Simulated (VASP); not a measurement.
Input of a VASP 6.6.1 run:

File INCAR:

```
  ALGO = Normal
  EDIFF = 1E-6
  ENCUT = 400
  GGA = PE
  GGA_COMPAT = False
  ISIF = 2
  ISMEAR = 1
  LASPH = True
  LCHARG = False
  LREAL = False
  LWAVE = False
  NBANDS = 132
  NELM = 120
  PREC = Accurate
  SIGMA = 0.1
```

File KPOINTS:

```
k-points
0
Gamma
  9 9 3
```

Contents of POSCAR:

```
Nb
1.0
    4.6825560752      0.0000000292      0.0000000000
   -2.3412780629      4.0552125011      0.0000000000
    0.0000000000      0.0000000000     19.6024816838
Nb
18
Direct
    0.0000000000      0.0000000000      0.0146473081
    0.6666666667      0.3333333333      0.0589093428
    0.3333333333      0.6666666667      0.1119560193
    0.0000000000      0.0000000000      0.1688165415
    0.6666666667      0.3333333333      0.2199418593
    0.3333333333      0.6666666667      0.2743801922
    0.0000000000      0.0000000000      0.3288185251
    0.6666666667      0.3333333333      0.3799438428
    0.3333333333      0.6666666667      0.4368043650
    0.0000000000      0.0000000000      0.4898510416
    0.6666666667      0.3333333333      0.5341130762
    0.3333333333      0.6666666667      0.6047928333
    0.6666666667      0.3333333333      0.6758133485
    0.0000000000      0.0000000000      0.7209054414
    0.3333333333      0.6666666667      0.7743801922
    0.6666666667      0.3333333333      0.8278549429
    0.0000000000      0.0000000000      0.8729470359
    0.3333333333      0.6666666667      0.9439675511
```

Potentials or basis: VASP PAW PBE potentials, release 64 (Nb_sv).

Run with:

```sh
$ cat potpaw_PBE.64/Nb_sv/POTCAR > POTCAR
$ mpirun -np 1 vasp_std > vasp.out
```

Problem. What does it give for the largest force?

Solution. 0.010 eV/Å.

Problem. What does it give for the pressure?

Solution. -13.9 GPa.

Problem. What does it give for the band gap on the k mesh?

Solution. Zero (bands 117 and 118 overlap by 0.65 eV).

Stress tensor (GPa, compression positive):
```
-13.05   0.00   0.00
  0.00 -13.05   0.00
  0.00   0.00 -15.52
```

Run time: the PBE single point behind this (18 atoms in its input) took 47 min of wall time on one MPI rank of Intel Xeon Platinum 8259CL (Skylake/Cascade Lake). The host was shared, so the time is rough.
